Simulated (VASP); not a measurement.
# Si21H8F2 in VASP: a series of runs

Runs on Si21H8F2. Level: PBE. Tasks: single point.

Program: VASP 6.6.1. These are calculated values, not measurements. Logs are shortened: lines on timing, memory, paths and dates and some standing lists are left out, and cuts for length are marked.

### Step 1. The cell of the first run

The cell holds a slab with vacuum, 31 atoms: a = 7.679 Å, b = 7.679 Å, c = 18.256 Å, α = 90.00°, β = 90.00°, γ = 90.00°.

### Step 2. Single point, PBE

Input file INCAR:

```
ALGO = Normal ; EDIFF = 1E-6
ENCUT = 520 ; GGA = PE
GGA_COMPAT = False ; ISIF = 2
ISMEAR = 0 ; LASPH = True
LCHARG = False ; LREAL = Auto
LWAVE = False ; NBANDS = 74
NELM = 120 ; NELMDL = -8
PREC = Accurate ; SIGMA = 0.05
```

Input file KPOINTS:

```
k-points
0
Gamma
  2 2 1
```

Input file POSCAR:

```
Si21H8F2
1.0
    7.6791800000      0.0000000000      0.0000000000
    0.0000000000      7.6791800000      0.0000000000
    0.0000000000      0.0000000000     18.2555000000
H Si F
8 21 2
Direct
    0.4093920184      0.0000000000      0.0547780121
    0.0906079816      0.0000000000      0.0547780121
    0.9093920184      0.0000000000      0.0547780121
    0.5906079816      0.0000000000      0.0547780121
    0.4093920184      0.5000000000      0.0547780121
    0.0906079816      0.5000000000      0.0547780121
    0.9093920184      0.5000000000      0.0547780121
    0.5906079816      0.5000000000      0.0547780121
    0.2500000000      0.0000000000      0.1021883816
    0.7500000000      0.0000000000      0.1021883816
    0.2500000000      0.5000000000      0.1021883816
    0.7500000000      0.5000000000      0.1021883816
    0.2436385135      0.2509412463      0.1728086330
    0.7457436862      0.2476408939      0.1753681904
    0.2503401405      0.7508984032      0.1785500260
    0.7540480885      0.7507709156      0.1782799156
   -0.0031203852      0.2610011746      0.2473481964
    0.4891423303      0.2315574059      0.2471736737
    0.0027065390      0.7472084259      0.2561553504
    0.5030531906      0.7547261557      0.2526784805
    0.0130946273      0.0079509791      0.3244043713
    0.5135274860     -0.0571818866      0.3566426009
    0.0016424931      0.4944844371      0.3339497686
    0.4987621074      0.4886155814      0.3130573800
    0.2852663956      0.1329734425      0.3491651283
    0.7461032298      0.1357125370      0.3486519131
    0.2692185884      0.4208600397      0.3932435157
    0.7330501434      0.4196367320      0.3917554162
    0.5020228722      0.4839714657      0.4872837775
    0.5296445714      0.8200376863      0.4302743283
    0.4999176995      0.3307653942      0.5494465230
```

Potentials or basis: VASP PAW PBE potentials, release 64 (H, Si, F).

Command:

```bash
> cat potpaw_PBE.64/H/POTCAR potpaw_PBE.64/Si/POTCAR potpaw_PBE.64/F/POTCAR > POTCAR
> mpirun -np 1 vasp_std > vasp.out
```

OUTCAR:

```text
EDIFF = 1E-6
   ENCUT = 520
   GGA = PE
   ISIF = 2
   ISMEAR = 0
   LASPH = True
   LREAL = Auto
   NELM = 120
   NELMDL = -8
   PREC = Accurate

 ion  position               nearest neighbor table
   1  0.409  0.000  0.055-   9 1.50
   2  0.091  0.000  0.055-   9 1.50
   3  0.909  0.000  0.055-  10 1.50
   4  0.591  0.000  0.055-  10 1.50
   5  0.409  0.500  0.055-  11 1.50
   6  0.091  0.500  0.055-  11 1.50
   7  0.909  0.500  0.055-  12 1.50
   8  0.591  0.500  0.055-  12 1.50
   9  0.250  0.000  0.102-   1 1.50   2 1.50  13 2.32  15 2.37
  10  0.750  0.000  0.102-   3 1.50   4 1.50  14 2.32  16 2.37
  11  0.250  0.500  0.102-   5 1.50   6 1.50  13 2.31  15 2.38
  12  0.750  0.500  0.102-   7 1.50   8 1.50  14 2.35  16 2.37
  13  0.244  0.251  0.173-  11 2.31   9 2.32  18 2.33  17 2.33
  14  0.746  0.248  0.175-  10 2.32  17 2.34  12 2.35  18 2.37
  15  0.250  0.751  0.179-  20 2.37   9 2.37  19 2.37  11 2.38
  16  0.754  0.751  0.178-  20 2.36  10 2.37  12 2.37  19 2.38
  17  0.997  0.261  0.247-  13 2.33  14 2.34  23 2.39  21 2.40  26 2.84  25 3.05
  18  0.489  0.232  0.247-  24 2.31  13 2.33  14 2.37  25 2.55  26 2.80  22 2.99
  19  0.003  0.747  0.256-  21 2.36  15 2.37  16 2.38  23 2.40
  20  0.503  0.755  0.253-  24 2.32  16 2.36  15 2.37  22 2.39
  21  0.013  0.008  0.324-  26 2.32  25 2.34  19 2.36  17 2.40
  22  0.514  0.943  0.357-  30 1.65  25 2.29  26 2.32  20 2.39  18 2.99
  23  0.002  0.494  0.334-  28 2.39  27 2.39  17 2.39  19 2.40
  24  0.499  0.489  0.313-  18 2.31  20 2.32  27 2.35  28 2.36
  25  0.285  0.133  0.349-  22 2.29  21 2.34  27 2.36  18 2.55  17 3.05
  26  0.746  0.136  0.349-  21 2.32  28 2.32  22 2.32  18 2.80  17 2.84
  27  0.269  0.421  0.393-  24 2.35  25 2.36  23 2.39  29 2.53
  28  0.733  0.420  0.392-  26 2.32  24 2.36  23 2.39  29 2.54
  29  0.502  0.484  0.487-  31 1.63  27 2.53  28 2.54
  30  0.530  0.820  0.430-  22 1.65
  31  0.500  0.331  0.549-  29 1.63

  LATTYP: Found a simple tetragonal cell.
 ALAT       =     7.6791800000
 C/A-ratio  =     2.3772720525

  Lattice vectors:

 A1 = (   7.6791800000,   0.0000000000,   0.0000000000)
 A2 = (   0.0000000000,   7.6791800000,   0.0000000000)
 A3 = (   0.0000000000,   0.0000000000,  18.2555000000)

Analysis of symmetry for initial positions (statically):
=====================================================================
 Subroutine PRICEL returns:
 Original cell was already a primitive cell.

 Routine SETGRP: Setting up the symmetry group for a
 simple tetragonal supercell.

[... 160 lines left out ...]
   NFREE  =      0    steps in history (QN), initial steepest desc. (CG)
   ISIF   =      2    stress and relaxation
   ISYM   =      2    0-nonsym 1-usesym 2-fastsym
   POTIM  = 0.5000    time-step for ionic-motion
   TEBEG  =    0.0;   TEEND  =   0.0 temperature during run
   PSTRESS=    0.0 pullay stress
   NELECT =     106.0000    total number of electrons
   NUPDOWN=      -1.0000    fix difference up-down
   EMIN   =  10.00;   EMAX   =-10.00  energy-range for DOS
   EFERMI =   0.00;   METHOD = LEGACY
   ISMEAR =     0;   SIGMA  =   0.05  broadening in eV -4-tet -1-fermi 0-gaus
   EFERMI_NEDOS =   21; number of points for ismear=-14 and -15
   IALGO  =     38    algorithm
   IMIX   =      4    mixing-type and parameters
     AMIX     =   0.40;   BMIX     =  1.00
     AMIX_MAG =   1.60;   BMIX_MAG =  1.00
  volume/ion in A,a.u.               =      34.73       234.35
  Fermi-wavevector in a.u.,A,eV,Ry     =   0.755966  1.428569  7.775522  0.571485
  Thomas-Fermi vector in A             =   1.853980
   LORBIT       =      0    0 simple, 1 ext, 2 COOP (PROOUT), +10 PAW based schemes
   GGA     = PE    functional components
   LHFCALC =     F    Hartree Fock is set to
   AEXX    =    0.0000 exact exchange contribution
   IVDW    =     0    specifies the selected vdW correction
   LEPSILON=     F    determine dielectric tensor
   LRPA    =     F    only Hartree local field effects (RPA)
 non-spin polarized calculation
 Gauss-broadening in eV      SIGMA  =   0.05
  energy-cutoff  :      520.00
  volume of cell :     1076.52
 maximum number of plane-waves:     29043
 NGX is ok and might be reduce to    60

 number of electron     105.9999992 magnetization

 Free energy of the ion-electron system (eV)
  ---------------------------------------------------
  ext. energy  EPLUGINS =         0.00000000
  ---------------------------------------------------
  free energy    TOTEN  =      -144.09538702 eV

  energy without entropy =     -144.09537581  energy(sigma->0) =     -144.09538142

 E-fermi :  -0.0799     XC(G=0):  -4.8513

 val. band max:       -0.2134710998   @ k =   0.5000   0.5000   0.0000
 cond. band min:       0.0536835328   @ k =   0.0000   0.0000   0.0000
 fundamental gap:      0.2671546326
 Fermi energy:        -0.0798937822

 k-point     1 :       0.0000    0.0000    0.0000
  band No.  band energies     occupation
      1     -25.3586      2.00000
      2     -25.1215      2.00000
      3     -12.3266      2.00000
      4     -11.0724      2.00000
      5     -10.4187      2.00000
      6     -10.2378      2.00000
[... 261 lines left out ...]
     64       2.8413      0.00000
     65       2.8741      0.00000
 [bands above 65 left out]

------------------------ aborting loop because EDIFF is reached ----------------------------------------

  FORCE on cell =-STRESS in cart. coord.  units (eV):
  Direction    XX          YY          ZZ          XY          YZ          ZX
  --------------------------------------------------------------------------------------
  -------------------------------------------------------------------------------------
  Total       17.4463580      6.6754826      0.0961772     -0.5767787     -1.2757183      0.6703264
  in kB       25.9652157      9.9350447      0.1431394     -0.8584131     -1.8986371      0.9976392
  external PRESSURE =      12.0144666 kB  Pullay stress =       0.0000000 kB

 VOLUME and BASIS-vectors are now :
 -----------------------------------------------------------------------------
  energy-cutoff  :      520.00
  volume of cell :     1076.52
      direct lattice vectors                 reciprocal lattice vectors
     7.679180000  0.000000000  0.000000000     0.130222237  0.000000000  0.000000000
     0.000000000  7.679180000  0.000000000     0.000000000  0.130222237  0.000000000
     0.000000000  0.000000000 18.255500000     0.000000000  0.000000000  0.054778012

 POSITION                                       TOTAL-FORCE (eV/Angst)
 -----------------------------------------------------------------------------------
      3.14379      0.00000      1.00000        -0.621528     -0.038654      0.042043
      0.69580      0.00000      1.00000         0.637555     -0.097004     -0.064407
      6.98338      0.00000      1.00000        -0.618256     -0.002591     -0.031876
      4.53539      0.00000      1.00000         0.621345     -0.070234      0.041387
      3.14379      3.83959      1.00000        -0.613512      0.061679     -0.024410
      0.69580      3.83959      1.00000         0.593179      0.132231     -0.040298
[... 23 lines left out ...]
      4.06724      6.29722      7.85487         0.061818     -0.106051      0.132998
      3.83896      2.54001     10.03042        -0.002253     -0.275076      0.081120
 -----------------------------------------------------------------------------------
    total drift:                                0.004536     -0.000364     -0.001808

  FREE ENERGIE OF THE ION-ELECTRON SYSTEM (eV)
  ---------------------------------------------------
  free  energy   TOTEN  =      -144.0953870240 eV

  energy  without entropy=     -144.0953758106  energy(sigma->0) =     -144.09538142
```

OSZICAR:

```text
N       E                     dE             d eps       ncg     rms          rms(c)
DAV:   1     0.558096680665E+03    0.55810E+03   -0.36689E+04   592   0.108E+03
DAV:   2    -0.700990458916E+02   -0.62820E+03   -0.60020E+03   774   0.207E+02
DAV:   3    -0.147190463916E+03   -0.77091E+02   -0.75891E+02   720   0.728E+01
[... 20 lines left out ...]
DAV:  24    -0.144095369585E+03   -0.10073E-03   -0.11033E-05   622   0.709E-03    0.252E-03
DAV:  25    -0.144095374584E+03   -0.49992E-05   -0.43777E-07   544   0.315E-03    0.120E-03
DAV:  26    -0.144095385036E+03   -0.10452E-04   -0.20099E-06   568   0.453E-03    0.150E-03
DAV:  27    -0.144095386185E+03   -0.11493E-05   -0.23752E-07   480   0.240E-03    0.563E-04
DAV:  28    -0.144095387024E+03   -0.83864E-06   -0.15024E-07   480   0.103E-03
   1 F= -.14409539E+03 E0= -.14409538E+03  d E =-.112134E-04
```

stdout:

```text
POSCAR found type information on POSCAR H SiF
 POSCAR found :  3 types and      31 ions
 scaLAPACK will be used
 LDA part: xc-table for (Slater+PW92), standard interpolation
 POSCAR, INCAR and KPOINTS ok, starting setup
 FFT: planning ... GRIDC
 FFT: planning ... GRID_SOFT
 FFT: planning ... GRID
 WAVECAR not read
 entering main loop
```

It took 17 min on 1 thread of Oxide Virtual Turin-like, shared host; peak memory 0.97 GiB.

What came out:

```yaml
Free_energy: -144.0954 eV
Largest_force: 0.648 eV/Å
Band_gap_on_the_k_mesh: 0.27 eV (least direct gap 0.62 eV)
```

Forces on the atoms (eV/Å):
```
H   -0.622 -0.039  0.042
H    0.638 -0.097 -0.064
H   -0.618 -0.003 -0.032
H    0.621 -0.070  0.041
H   -0.614  0.062 -0.024
H    0.593  0.132 -0.040
H   -0.551 -0.034  0.033
H    0.616  0.104 -0.025
Si  -0.274 -0.165 -0.046
Si   0.246 -0.178  0.027
Si   0.086  0.288 -0.104
Si  -0.254  0.064  0.198
Si  -0.011  0.001 -0.003
Si  -0.010 -0.002  0.004
Si   0.005 -0.002 -0.001
Si   0.004  0.001  0.000
Si  -0.004  0.006 -0.002
Si  -0.014  0.027  0.000
Si   0.008  0.004 -0.003
Si   0.003  0.002  0.005
Si   0.020  0.013 -0.015
Si   0.012  0.116 -0.150
Si   0.001 -0.001 -0.004
Si   0.001  0.013  0.017
Si   0.018  0.006  0.003
Si   0.026  0.007  0.001
Si  -0.001  0.005  0.008
Si   0.006  0.006  0.001
Si   0.008  0.115 -0.081
F    0.062 -0.106  0.133
F   -0.002 -0.275  0.081
```

Levels at points of the mesh, in eV from the valence-band top:
```
           k point  band 49  band 50  band 51  band 52  band 53  band 54  band 55  band 56  band 57  band 58
(0.00, 0.00, 0.00)    -1.28    -1.23    -1.11    -0.84    -0.35     0.27     0.45     0.75     1.01     1.27
(0.50, 0.00, 0.00)    -1.23    -1.19    -1.11    -0.86    -0.13     0.53     1.07     1.36     1.41     1.54
(0.00, 0.50, 0.00)    -1.61    -1.42    -0.93    -0.82    -0.31     0.43     0.67     1.05     1.43     1.57
(0.50, 0.50, 0.00)    -1.56    -1.46    -1.34    -1.31     0.00     0.68     1.22     1.54     1.72     1.77
```

Caveat: there is no dipole correction, which matters where the two faces differ.

### Step 3. Single point, PBE

Input file INCAR:

```
SYSTEM = Si21H8F2
ALGO = Normal
EDIFF = 1E-6
ENCUT = 520
GGA = PE
GGA_COMPAT = .False.
ISIF = 2
ISMEAR = 0
LASPH = .True.
LCHARG = .False.
LREAL = Auto
LWAVE = .False.
NBANDS = 74
NELM = 120
NELMDL = -8
PREC = Accurate
SIGMA = 0.05
```

Input file KPOINTS:

```
k-points
0
Gamma
  2 2 1
  0 0 0
```

Input file POSCAR:

```
Si21H8F2
1.0
    7.6791800000      0.0000000000      0.0000000000
    0.0000000000      7.6791800000      0.0000000000
    0.0000000000      0.0000000000     18.2555000000
H Si F
8 21 2
Direct
    0.4093920184      0.0000000000      0.0547780121
    0.0906079816      0.0000000000      0.0547780121
    0.9093920184      0.0000000000      0.0547780121
    0.5906079816      0.0000000000      0.0547780121
    0.4093920184      0.5000000000      0.0547780121
    0.0906079816      0.5000000000      0.0547780121
    0.9093920184      0.5000000000      0.0547780121
    0.5906079816      0.5000000000      0.0547780121
    0.2500000000      0.0000000000      0.1021883816
    0.7500000000      0.0000000000      0.1021883816
    0.2500000000      0.5000000000      0.1021883816
    0.7500000000      0.5000000000      0.1021883816
    0.2414958368      0.2517830029      0.1719215031
    0.7427824325      0.2465028818      0.1760816192
    0.2554853513      0.7505240143      0.1789457424
    0.7584424379      0.7503393592      0.1784575060
   -0.0040667102      0.2601518652      0.2471442031
    0.4840252475      0.2351663850      0.2470083536
    0.0084943965      0.7456146359      0.2563853633
    0.5092869291      0.7535959569      0.2536674427
    0.0310255783      0.0077124120      0.3229540139
    0.5317390659     -0.0635115989      0.3590568870
    0.0075440346      0.4921917444      0.3340062447
    0.5009558312      0.4881739977      0.3148599052
    0.3046658628      0.1286723322      0.3509464545
    0.7661678721      0.1302425519      0.3521581441
    0.2731442680      0.4178256012      0.3951727425
    0.7395512281      0.4144152110      0.3911031744
    0.5094283504      0.4521413745      0.4911910931
    0.5577625476      0.8084032410      0.4303606584
    0.5052815535      0.2641907079      0.5339182164
```

Potentials or basis: VASP PAW PBE potentials, release 64 (H, Si, F).

Command:

```bash
> cat potpaw_PBE.64/H/POTCAR potpaw_PBE.64/Si/POTCAR potpaw_PBE.64/F/POTCAR > POTCAR
> mpirun -np 1 vasp_std > vasp.out
```

Wall time 15 min (1 thread of Oxide Virtual Turin-like, shared host); peak memory 0.97 GiB.

It converged, with:

```yaml
Free_energy: -144.1636 eV
Largest_force: 0.657 eV/Å
Band_gap_on_the_k_mesh: 0.37 eV (least direct gap 0.59 eV)
```

Forces on the atoms (eV/Å):
```
H   -0.625 -0.031  0.024
H    0.638 -0.147 -0.054
H   -0.623  0.022 -0.031
H    0.613 -0.100  0.048
H   -0.625  0.046 -0.046
H    0.608  0.200 -0.045
H   -0.560 -0.083  0.039
H    0.612  0.135 -0.016
Si  -0.201 -0.182 -0.042
Si   0.279 -0.192  0.072
Si   0.119  0.354 -0.207
Si  -0.240 -0.024  0.277
Si   0.002 -0.002  0.000
Si  -0.002  0.002  0.003
Si   0.002  0.003 -0.002
Si  -0.002 -0.002  0.000
Si   0.001 -0.003  0.001
Si  -0.002  0.008 -0.004
Si   0.000  0.003  0.002
Si   0.000 -0.003  0.003
Si  -0.002  0.003 -0.006
Si  -0.027  0.123 -0.155
Si  -0.004  0.000 -0.004
Si   0.003 -0.001 -0.003
Si   0.004 -0.005  0.002
Si   0.000 -0.004  0.003
Si  -0.001 -0.003 -0.007
Si   0.008  0.001 -0.007
Si   0.011  0.181 -0.094
F    0.022 -0.120  0.152
F   -0.008 -0.180  0.098
```

Levels at points of the mesh, in eV from the valence-band top:
```tsv
k point	band 49	band 50	band 51	band 52	band 53	band 54	band 55	band 56	band 57	band 58
(0.00, 0.00, 0.00)	-1.24	-1.22	-1.06	-0.80	-0.21	0.37	0.61	0.81	1.01	1.35
(0.50, 0.00, 0.00)	-1.29	-1.16	-1.08	-0.82	-0.08	0.57	1.13	1.42	1.47	1.61
(0.00, 0.50, 0.00)	-1.60	-1.38	-0.94	-0.78	-0.18	0.55	0.78	1.09	1.48	1.59
(0.50, 0.50, 0.00)	-1.54	-1.41	-1.30	-1.27	0.00	0.75	1.29	1.56	1.73	1.78
```

Caveat: there is no dipole correction, which matters where the two faces differ.

(Part 1 of 2 ends here.)
